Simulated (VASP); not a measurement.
C: single point with LDA

The system is C.

```
C
1.0
     1.22803    0.70900    3.34701
    -1.22803    0.70900    3.34701
     0.00000   -1.41800    3.34701
C
2
Direct
  0.28530 0.11256 0.04933
  0.83600 0.83600 0.83600
```

This cell differs from its parent crystal: atom 1 (C) moved by (+0.300, -0.150) A along [1 1 0] and z.

```yaml
Program: VASP 6.6.1
Task: single point
Functional: LDA
Potentials_or_basis: VASP PAW LDA potentials, release 64 (C)
Cutoff: 520 eV
k_mesh: 12 × 12 × 12
Occupations: gaussian, width 0.05 eV
Spin: no spin polarisation
```

| Item | Value |
| --- | --- |
| Pressure | 42.1 GPa |
| Largest force | 21.285 eV/Å |
| Band gap on the k mesh | zero (bands 4 and 5 overlap by 3.15 eV) |

Forces in eV/Å, atoms in the order of the input:
```
C   -18.332 -10.789   0.784
C    18.332  10.789  -0.784
```

Stress tensor (GPa, compression positive):
```
102.99  51.40  34.83
 51.40  26.83  20.37
 34.83  20.37  -3.48
```

Levels at points of the mesh, in eV from the Fermi level:
| k point | band 1 | band 2 | band 3 | band 4 | band 5 | band 6 | band 7 | band 8 | band 9 |
| --- | --- | --- | --- | --- | --- | --- | --- | --- | --- |
| (0.00, 0.00, 0.00) | -19.92 | -7.09 | -6.59 | 1.67 | 2.58 | 2.89 | 10.01 | 12.34 | 15.86 |
| (0.50, 0.00, 0.00) | -15.78 | -13.16 | -5.24 | -1.98 | 0.19 | 8.07 | 9.68 | 12.66 | 16.21 |
| (0.00, 0.50, 0.00) | -15.53 | -12.74 | -5.60 | -3.19 | 1.96 | 3.85 | 11.48 | 13.13 | 16.72 |
| (0.00, 0.00, 0.50) | -15.51 | -12.09 | -7.20 | -3.74 | 3.03 | 5.16 | 11.79 | 13.25 | 15.58 |
| (0.50, 0.50, 0.00) | -15.41 | -11.97 | -7.20 | -4.63 | 3.31 | 4.84 | 10.71 | 14.88 | 16.21 |
| (0.50, 0.00, 0.50) | -15.44 | -12.63 | -5.57 | -4.16 | 2.09 | 3.62 | 11.25 | 14.88 | 16.90 |
| (0.00, 0.50, 0.50) | -15.70 | -13.04 | -5.31 | -2.00 | -1.46 | 7.67 | 11.98 | 14.49 | 16.75 |
| (0.50, 0.50, 0.50) | -19.60 | -9.19 | -6.54 | 1.68 | 2.57 | 8.84 | 10.28 | 10.76 | 15.79 |

Run time: 97 s on 1 thread of Intel(R) Xeon(R) 6975P-C (Granite Rapids) (shared host), peak memory 0.24 GiB.

Caveat: the cell differs from its parent crystal (atom 1 (C) moved by (+0.300, -0.150) A along [1 1 0] and z); the stress differs along the axes, from -3 to 103 GPa; forces of over 1 eV/Å act on the atoms, so gaps and moduli don't describe the material at rest.
